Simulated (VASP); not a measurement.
Runs of VASP 6.6.1 on AlBAs2. Symmetry: P-4m2, No. 115, tetragonal system. Conventional cell: a = 3.661 Å, b = 3.661 Å, c = 5.413 Å, α = 90.00°, β = 90.00°, γ = 90.00°. Within 2.9 Å of B (site symmetry -4m2) lie 4 As at 2.16 Å. Within 2.9 Å of As (site symmetry 2mm) lie 2 B at 2.16 Å and 2 Al at 2.40 Å. Within 3.2 Å of Al (site symmetry -4m2) lie 4 As at 2.40 Å. 

| k mesh | smearing | gap on the mesh (eV) | pressure (GPa) | largest force (eV/Å) |
| --- | --- | --- | --- | --- |
| 4 × 4 × 4 | gaussian 0.01 eV | 0.69 | 2.4 | 0.16 |
| 6 × 6 × 4 | fermi-dirac 0.5 eV | 0.73 | 2.5 | 0.39 |
| 8 × 8 × 1 | gaussian 0.01 eV | 0.71 | (b) | 0.05 |
| 6 × 6 × 4 | methfessel-paxton 0.5 eV | 0.69 | 2.2 | 0.13 |
| 6 × 6 × 4 | gaussian 0.01 eV | 0.69 | (a) | 0.14 |

Alike in all rows: task single point; level PBE; potentials or basis VASP PAW PBE potentials, release 64 (B, As, Al); no spin polarisation; cell as given; cutoff (eV) 500.

**Question.** Estimate the missing entries.

**Answer.** (a) 2.1; (b) 1.9.

Caveats: some runs use coarse meshes; semilocal functionals underestimate gaps, and a narrow one can read as zero; so wide a smearing shifts energies and pressures (at least some runs).

A k mesh can miss the band edges, and the runs leave out spin-orbit coupling on As.

Run times: 5 timed runs behind this (PBE single point; inputs of 4 atoms) took 14 to 46 s of wall time each (median 26 s), on one MPI rank of Intel Xeon (Emerald Rapids) or Intel Xeon 8481C. Launch command: `mpirun -np 1 vasp_std > vasp.out`. The hosts were shared, so the times are rough.
